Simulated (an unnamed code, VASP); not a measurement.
**KH3 in VASP and in the unnamed code**

Contents of INCAR:

```
PREC = Accurate
ENCUT = 600
EDIFF = 1E-6
ISMEAR = 0
SIGMA = 0.1
LREAL = F
LASPH = T
NELM = 100
ALGO = Normal
ISIF = 3
LWAVE = F
LCHARG = F
GGA = PE
IBRION = 2
NSW = 90
EDIFFG = -0.04
```

KPOINTS

```
regular mesh
0
Gamma
  6 6 4
```

The input POSCAR:

```
KH3
1.0
    1.7737244871     -3.0398049782      0.0000000000
    1.7737244871      3.0398049782      0.0000000000
    0.0000000000      0.0000000000      6.0757448614
K H
1 3
Direct
    0.0000000000      0.0000000000      0.1250000000
    0.0000000000      0.5000000000      0.9911796053
    0.5000000000      0.0000000000      0.9911796053
    0.5000000000      0.5000000000      0.7500000000
```

Input for the unnamed code:

```yaml
crystal:
  lattice:
    - [1.7737244871, -3.0398049782, 0.0]
    - [1.7737244871, 3.0398049782, 0.0]
    - [0.0, 0.0, 6.0757448614]
  atoms:
    - { symbol: K, position: [0.0, 0.0, 0.125] }
    - { symbol: H, position: [0.0, 0.5, 0.9911796053] }
    - { symbol: H, position: [0.5, 0.0, 0.9911796053] }
    - { symbol: H, position: [0.5, 0.5, 0.75] }
basis:
  ecutwfc: 420
kpoints:
  mp_grid: { grid: [6, 6, 4] }
hamiltonian:
  xc: pbe
scf:
  occupations: { method: gaussian, width: 0.1 }
  lower_state_search: "off"
output:
  forces: true
  stress: true
  eigenvalues: true
relax:
  adjacent_minimum: "off"
  f_tol: 0.04
  max_steps: 70
  cell: { stress_tol: 0.4 }
```

Alike in both runs: task relaxation of cell and atoms; functional PBE; k mesh 6 × 6 × 4; occupations gaussian, width 0.1 eV; no spin polarisation.

|  | VASP | unnamed code |
| --- | --- | --- |
| version | VASP 6.6.1 | unnamed code |
| potentials or method | VASP PAW PBE potentials, release 64 (K_sv, H) | scalar-relativistic, plane waves, PAW |
| plane-wave cutoff (eV) | 600 | 420 |
| valence electrons in the cell | 12 | 12 |

The unnamed code gave:

```
gap on the k mesh at the Fermi level, each at its own relaxed structure (eV)  : none
relaxed volume (Å³/atom)                                                      : 15.70
relaxed length of the cell vector where the two differ most in proportion (Å) : 5.500
```

Question: Which values does VASP return?

Answer: gap on the k mesh at the Fermi level, each at its own relaxed structure (eV): none; relaxed volume (Å³/atom): 14.59; relaxed length of the cell vector where the two differ most in proportion (Å): 5.158.

A gap of «none» marks a metal or a gap that the smearing closes. One of these differences is far larger than is usual between the two programs; its cause wasn't traced.

How long it took:

|  | VASP | unnamed code |
| --- | --- | --- |
| wall time | not given | 81 s |
| run on | 1 core | 1 thread |
| processor | virtual AMD Turin | Arm Neoverse V1 |
| launch command | `mpirun -np 1 vasp_std > vasp.out` | `dft run input.yaml --threads 1 --pin off --max-ram 2560MiB --backend cpu --events-out ev --progress --plain --runs-dir out` |

Each run was timed once on a host shared with other jobs, which can slow it. The unnamed code's time covers its whole relaxation, of 24 steps. The unnamed code was a development build. These times show the scale of the cost.
